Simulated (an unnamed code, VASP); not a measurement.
**TiO2 in VASP and in the unnamed code**

```xyz
6
Lattice="2.6806 -2.7284 -0.0617 2.6753 2.7231 -0.0544 -2.7091 0.0091 4.8053" Properties=species:S:1:pos:R:3 pbc="T T T"
Ti    1.9811    2.0046    1.0811
Ti    0.6959   -1.9785    3.5700
O    -0.6118   -0.6903    3.2107
O     3.4529    0.7311    1.4529
O     2.1277   -0.7749    3.9719
O     0.6326    0.7775    0.8160
```

Change from the starting cell: kmesh displaced: [6, 6, 4] Gamma-centred.

Alike in both runs: task single point; functional r2SCAN; k mesh 6 × 6 × 4; occupations gaussian, width 0.02 eV; no spin polarisation.

|  | VASP | unnamed code |
| --- | --- | --- |
| version | VASP 6.6.1 | unnamed code |
| potentials or method | VASP PAW PBE potentials, release 64 (Ti_sv, O) | scalar-relativistic, plane waves, PAW |
| plane-wave cutoff (eV) | 520 | 500 |
| valence electrons in the cell | 48 | 48 |

The unnamed code gave:

- gap on the k mesh at the Fermi level (eV): 2.56
- least direct gap on the mesh (eV): 2.98
- pressure (GPa): -2.6
- traceless stress, the component that is largest in VASP (GPa): 5.60
- rms of the force components (eV/Å): 0.639

Which values does VASP return?

gap on the k mesh at the Fermi level (eV): 2.58; least direct gap on the mesh (eV): 3.01; pressure (GPa): -1.4; traceless stress, the component that is largest in VASP (GPa): 5.61; rms of the force components (eV/Å): 0.672.

VASP's potentials were made for PBE, not for r2SCAN. Atom by atom the forces differ by 0.064 eV/Å (rms over components). The functional is the same, so the differences come from potentials, cutoffs and numerics.

Cost of the runs:

- unnamed code: 16 s of wall time on 1 thread of an Intel Xeon 6975P-C (Granite Rapids), started by `dft run input.yaml --threads 1 --pin off --max-ram 2560MiB --backend cpu --events-out ev --progress --plain --runs-dir out`.

Each time is that of a single run on a host shared with other jobs, which can slow it. A run may also have computed things that aren't shown. The unnamed code was a development build. These times show the scale of the cost.
